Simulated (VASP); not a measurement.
# RbTl2N (Amm2) in VASP: single point with PBE

Aim: the single point of RbTl2N with PBE.

All numbers are computed with VASP 6.6.1; they aren't measurements. Logs are shortened: lines on timing, memory, paths and dates and some standing lists are left out, and cuts for length are marked.

### 1 The cell of the first run

The structure is orthorhombic, space group Amm2 (No. 38). Conventional cell: a = 4.374 Å, b = 11.644 Å, c = 5.686 Å, α = 90.00°, β = 90.00°, γ = 90.00°. Rb (site symmetry mm2) has 2 N at 2.91 Å within 3.8 Å. Within 2.8 Å of Tl (site symmetry m) lie 1 N at 2.15 Å. N (site symmetry mm2) has 2 Tl at 2.15 Å within 2.8 Å.

### 2 Single point, PBE

Input file INCAR:

```
PREC = Accurate ; ENCUT = 520
EDIFF = 1E-6 ; ISMEAR = 0
SIGMA = 0.1 ; LREAL = F
LASPH = T ; NELM = 100
ALGO = Normal ; ISIF = 2
LWAVE = F ; LCHARG = F
GGA = PE ; NBANDS = 28
```

Input file KPOINTS:

```
Automatic mesh
0
Gamma
  8 8 8
```

Input file POSCAR:

```
RbTl2N
1.0
    4.3736817539      0.0000000000      0.0000000000
    0.0000000000      5.8220915670      2.8430056917
    0.0000000000     -5.8220915670      2.8430056917
Rb Tl N
1 2 1
Direct
    0.5000000000      0.8678008487      0.8678008487
    0.0000000000      0.5665251823      0.2221097238
    0.0000000000      0.2221097238      0.5665251823
    0.0000000000      0.5296797652      0.5296797652
```

Potentials or basis: VASP PAW PBE potentials, release 64 (Rb_sv, Tl_d, N).

The run is started by

```
$ cat potpaw_PBE.64/Rb_sv/POTCAR potpaw_PBE.64/Tl_d/POTCAR potpaw_PBE.64/N/POTCAR > POTCAR
$ mpirun -np 1 vasp_std > vasp.out
```

OUTCAR:

```text
PREC = Accurate
   ENCUT = 520
   EDIFF = 1E-6
   ISMEAR = 0
   LREAL = F
   LASPH = T
   NELM = 100
   ISIF = 2
   GGA = PE

 ion  position               nearest neighbor table
   1  0.500  0.868  0.868-   4 2.91   4 2.91   3 4.01   2 4.01   2 4.01   3 4.01   3 4.21   3 4.21
                             2 4.21   2 4.21   3 4.40   3 4.40   2 4.40   2 4.40
   2  0.000  0.567  0.222-   4 2.15   3 3.37   3 3.37   1 4.01   1 4.01   3 4.01   1 4.21   1 4.21
                             1 4.40   1 4.40
   3  0.000  0.222  0.567-   4 2.15   2 3.37   2 3.37   1 4.01   1 4.01   2 4.01   1 4.21   1 4.21
                             1 4.40   1 4.40
   4  0.000  0.530  0.530-   2 2.15   3 2.15   1 2.91   1 2.91

  LATTYP: Found a base centered orthorhombic cell.
 ALAT       =     5.6860113834
 B/A-ratio  =     2.0478649002
 C/A-ratio  =     0.7692003162

  Lattice vectors:

 A1 = (   0.0000000000,   5.8220915670,   2.8430056917)
 A2 = (   0.0000000000,  -5.8220915670,   2.8430056917)
 A3 = (   4.3736817539,   0.0000000000,   0.0000000000)

Analysis of symmetry for initial positions (statically):
=====================================================================
 Subroutine PRICEL returns:
 Original cell was already a primitive cell.

 Routine SETGRP: Setting up the symmetry group for a
 base centered orthorhombic supercell.

 Subroutine GETGRP returns: Found  4 space group operations
 (whereof  4 operations were pure point group operations)
 out of a pool of  8 trial point group operations.

The static configuration has the point symmetry C_2v.

Analysis of symmetry for dynamics (positions and initial velocities):
=====================================================================
 Subroutine PRICEL returns:
 Original cell was already a primitive cell.

 Routine SETGRP: Setting up the symmetry group for a
 base centered orthorhombic supercell.

 Subroutine GETGRP returns: Found  4 space group operations
 (whereof  4 operations were pure point group operations)
 out of a pool of  8 trial point group operations.

The dynamic configuration has the point symmetry C_2v.

 Subroutine INISYM returns: Found  4 space group operations
 (whereof  4 operations are pure point group operations),
 and found     1 'primitive' translations

----------------------------------------------------------------------------------------

                                     Primitive cell

  volume of cell :     144.7885

  direct lattice vectors                    reciprocal lattice vectors
     4.373681754  0.000000000  0.000000000     0.228640321  0.000000000  0.000000000
     0.000000000  5.822091567  2.843005692     0.000000000  0.085879790  0.175870207
     0.000000000 -5.822091567  2.843005692     0.000000000 -0.085879790  0.175870207

  length of vectors
     4.373681754  6.479153616  6.479153616     0.228640321  0.195718339  0.195718339

  position of ions in fractional coordinates (direct lattice)
     0.500000000  0.867800849  0.867800849
     0.000000000  0.566525182  0.222109724
     0.000000000  0.222109724  0.566525182
     0.000000000  0.529679765  0.529679765

  ion indices of the primitive-cell ions
   primitive index   ion index
                 1           1
                 2           2
                 3           3
                 4           4

----------------------------------------------------------------------------------------

 KPOINTS: Automatic mesh

Automatic generation of k-mesh.
 Grid dimensions read from file:
 generate k-points for:    8    8    8

 Generating k-lattice:

  Cartesian coordinates                     Fractional coordinates (reciprocal lattice)
     0.028580040  0.000000000  0.000000000     0.125000000  0.000000000  0.000000000
     0.000000000  0.010734974  0.021983776     0.000000000  0.125000000  0.000000000
     0.000000000 -0.010734974  0.021983776     0.000000000  0.000000000  0.125000000

  Length of vectors
     0.028580040  0.024464792  0.024464792

  Shift w.r.t. Gamma in fractional coordinates (k-lattice)
     0.000000000  0.000000000  0.000000000

 Subroutine IBZKPT returns following result:
 ===========================================

 Found    105 irreducible k-points:

 Following reciprocal coordinates:
            Coordinates               Weight
  0.000000  0.000000  0.000000      1.000000
  0.125000  0.000000  0.000000      2.000000
  0.250000  0.000000  0.000000      2.000000
  0.375000  0.000000  0.000000      2.000000
  0.500000  0.000000  0.000000      1.000000
  0.000000  0.125000  0.000000      4.000000
[... 16 lines left out ...]
  0.250000  0.500000  0.000000      4.000000
  0.375000  0.500000  0.000000      4.000000
 [... further k-points ...]
   k-points           NKPTS =    105   k-points in BZ     NKDIM =    105   number of bands    NBANDS=     28
   number of dos      NEDOS =    301   number of ions     NIONS =      4
   total plane-waves  NPLWV =  82944
   dimension x,y,z NGX =    36 NGY =   48 NGZ =   48
   dimension x,y,z NGXF=    72 NGYF=   96 NGZF=   96
   ions per type =               1   2   1
   NGX,Y,Z   is equivalent  to a cutoff of  13.68, 12.32, 12.32 a.u.
   NGXF,Y,Z  is equivalent  to a cutoff of  27.37, 24.63, 24.63 a.u.
 SYSTEM =  unknown system
   PREC   = accura    normal or accurate (medium, high low for compatibility)
   ISTART =      0    job   : 0-new  1-cont  2-samecut
   ICHARG =      2    charge: 1-file 2-atom 10-const
   ISPIN  =      1    spin polarized calculation?
   LNONCOLLINEAR =      F non collinear calculations
   LSORBIT =      F    spin-orbit coupling
   LASPH  =      T    aspherical Exc in radial PAW
   ENCUT  =  520.0 eV  38.22 Ry    6.18 a.u.   8.13 12.05 12.05*2*pi/ulx,y,z
   NELM   =    100;   NELMIN=  2; NELMDL= -5     # of ELM steps
   EDIFF  = 0.1E-05   stopping-criterion for ELM
   LREAL  =      F    real-space projection
[... 7 lines left out ...]
   TEBEG  =    0.0;   TEEND  =   0.0 temperature during run
   PSTRESS=    0.0 pullay stress
   NELECT =      40.0000    total number of electrons
   NUPDOWN=      -1.0000    fix difference up-down
   EMIN   =  10.00;   EMAX   =-10.00  energy-range for DOS
   EFERMI =   0.00;   METHOD = LEGACY
   ISMEAR =     0;   SIGMA  =   0.10  broadening in eV -4-tet -1-fermi 0-gaus
   EFERMI_NEDOS =   21; number of points for ismear=-14 and -15
   IALGO  =     38    algorithm
   IMIX   =      4    mixing-type and parameters
     AMIX     =   0.40;   BMIX     =  1.00
     AMIX_MAG =   1.60;   BMIX_MAG =  1.00
  volume/ion in A,a.u.               =      36.20       244.27
  Fermi-wavevector in a.u.,A,eV,Ry     =   1.066228  2.014879 15.467684  1.136843
  Thomas-Fermi vector in A             =   2.201806
   LORBIT       =      0    0 simple, 1 ext, 2 COOP (PROOUT), +10 PAW based schemes
   GGA     = PE    functional components
   LHFCALC =     F    Hartree Fock is set to
   AEXX    =    0.0000 exact exchange contribution
   IVDW    =     0    specifies the selected vdW correction
   LEPSILON=     F    determine dielectric tensor
   LRPA    =     F    only Hartree local field effects (RPA)
 non-spin polarized calculation
 Gauss-broadening in eV      SIGMA  =   0.10
  energy-cutoff  :      520.00
  volume of cell :      144.79
 maximum number of plane-waves:      3929
 NGX is ok and might be reduce to    36
   NGX = 17   NGY = 25   NGZ = 25

 number of electron      39.9999997 magnetization

 Free energy of the ion-electron system (eV)
  ---------------------------------------------------
  ext. energy  EPLUGINS =         0.00000000
  ---------------------------------------------------
  free energy    TOTEN  =       -12.16362528 eV

  energy without entropy =      -12.15797197  energy(sigma->0) =      -12.16079863

 E-fermi :   1.9720     XC(G=0):  -7.7406

 val. band max:        1.9714274740   @ k =   0.5000  -0.3750   0.3750
 cond. band min:       1.9846404479   @ k =   0.2500  -0.2500   0.2500
 fundamental gap:      0.0132129739
 Fermi energy:         1.9719900593

 k-point     1 :       0.0000    0.0000    0.0000
  band No.  band energies     occupation
      1     -25.0518      2.00000
      2     -11.5387      2.00000
      3      -9.3122      2.00000
      4      -9.2690      2.00000
      5      -9.2308      2.00000
      6      -9.1488      2.00000
[... 20 lines left out ...]
     27       7.3531      0.00000
     28       8.0363      0.00000

 k-point     2 :       0.1250    0.0000    0.0000
  band No.  band energies     occupation
      1     -25.0503      2.00000
      2     -11.5409      2.00000
      3      -9.3078      2.00000
      4      -9.2684      2.00000
      5      -9.2272      2.00000
      6      -9.1529      2.00000
[... 20 lines left out ...]
     27       7.5748      0.00000
     28       8.2065      0.00000

 k-point     3 :       0.2500    0.0000    0.0000
  band No.  band energies     occupation
      1     -25.0467      2.00000
      2     -11.5471      2.00000
      3      -9.2970      2.00000
      4      -9.2674      2.00000
      5      -9.2252      2.00000
      6      -9.1628      2.00000
[... 20 lines left out ...]
     27       7.9543      0.00000
     28       8.4651      0.00000

 k-point     4 :       0.3750    0.0000    0.0000
  band No.  band energies     occupation
      1     -25.0431      2.00000
      2     -11.5544      2.00000
      3      -9.2854      2.00000
      4      -9.2675      2.00000
      5      -9.2309      2.00000
      6      -9.1838      2.00000
[... 20 lines left out ...]
     27       7.1409      0.00000
     28       8.5518      0.00000

 k-point     5 :       0.5000    0.0000    0.0000
  band No.  band energies     occupation
      1     -25.0416      2.00000
      2     -11.5577      2.00000
      3      -9.2797      2.00000
      4      -9.2686      2.00000
      5      -9.2312      2.00000
      6      -9.2035      2.00000
[... 20 lines left out ...]
     27       7.3112      0.00000
     28       8.5101      0.00000

 k-point     6 :       0.0000    0.1250    0.0000
  band No.  band energies     occupation
      1     -25.0517      2.00000
      2     -11.5401      2.00000
      3      -9.3264      2.00000
      4      -9.2535      2.00000
      5      -9.2211      2.00000
      6      -9.1463      2.00000
[... 463 lines left out ...]
      5      -9.1823      2.00000
      6      -9.1693      2.00000
[... 20 lines left out ...]
     27       7.6774      0.00000
     28       8.0433      0.00000

 k-point    22 :       0.1250    0.5000    0.0000
  band No.  band energies     occupation
      1     -25.0499      2.00000
      2     -11.5451      2.00000
      3      -9.3358      2.00000
      4      -9.2294      2.00000
      5      -9.1866      2.00000
      6      -9.1787      2.00000
[... 20 lines left out ...]
     27       7.9923      0.00000
     28       8.5247      0.00000

 k-point    23 :       0.2500    0.5000    0.0000
  band No.  band energies     occupation
      1     -25.0464      2.00000
      2     -11.5395      2.00000
      3      -9.3306      2.00000
      4      -9.2397      2.00000
      5      -9.2168      2.00000
      6      -9.1865      2.00000
[... 20 lines left out ...]
     27       8.0774      0.00000
     28       8.6379      0.00000

 k-point    24 :       0.3750    0.5000    0.0000
  band No.  band energies     occupation
      1     -25.0428      2.00000
      2     -11.5349      2.00000
      3      -9.3267      2.00000
      4      -9.2617      2.00000
      5      -9.2334      2.00000
      6      -9.2040      2.00000
[... 20 lines left out ...]
     27       8.4674      0.00000
     28       8.8974      0.00000

 [... further k-points ...]

------------------------ aborting loop because EDIFF is reached ----------------------------------------

  FORCE on cell =-STRESS in cart. coord.  units (eV):
  Direction    XX          YY          ZZ          XY          YZ          ZX
  --------------------------------------------------------------------------------------
  -------------------------------------------------------------------------------------
  Total       -0.0271085      0.0384585     -0.0536580      0.0000000      0.0000000      0.0000000
  in kB       -0.2999734      0.4255678     -0.5937599      0.0000000      0.0000000      0.0000000
  external PRESSURE =      -0.1560552 kB  Pullay stress =       0.0000000 kB

 VOLUME and BASIS-vectors are now :
 -----------------------------------------------------------------------------
  energy-cutoff  :      520.00
  volume of cell :      144.79
      direct lattice vectors                 reciprocal lattice vectors
     4.373681754  0.000000000  0.000000000     0.228640321  0.000000000  0.000000000
     0.000000000  5.822091567  2.843005692     0.000000000  0.085879790  0.175870207
     0.000000000 -5.822091567  2.843005692     0.000000000 -0.085879790  0.175870207

 POSITION                                       TOTAL-FORCE (eV/Angst)
 -----------------------------------------------------------------------------------
      2.18684      0.00000      4.93433         0.000000      0.000000      0.008737
      0.00000      2.00522      2.24209         0.000000      0.018493     -0.005351
      0.00000     -2.00522      2.24209         0.000000     -0.018493     -0.005351
      0.00000      0.00000      3.01177         0.000000      0.000000      0.001964
 -----------------------------------------------------------------------------------
    total drift:                               -0.000000      0.000000      0.000330

  FREE ENERGIE OF THE ION-ELECTRON SYSTEM (eV)
  ---------------------------------------------------
  free  energy   TOTEN  =       -12.1636252828 eV

  energy  without entropy=      -12.1579719703  energy(sigma->0) =      -12.16079863
```

Run time: 18 min. Hardware: 1 thread of Oxide Virtual Turin-like, shared host; peak memory 0.52 GiB.

Results:

- Free energy: -12.1636 eV
- Pressure: 0.0 GPa
- Largest force: 0.019 eV/Å
- Band gap on the k mesh: zero (band 20 reaches 2.10 eV, above the bottom of band 21 at 1.61 eV)

Forces in eV/Å, atoms in the order of the input:
```
Rb   0.000  0.000  0.009
Tl   0.000  0.018 -0.005
Tl   0.000 -0.018 -0.005
N    0.000  0.000  0.002
```

Stress tensor (GPa, compression positive):
```
-0.03  0.00  0.00
 0.00  0.04  0.00
 0.00  0.00 -0.06
```

Caveat: spin-orbit coupling is left out, which moves the levels of the heavy elements.
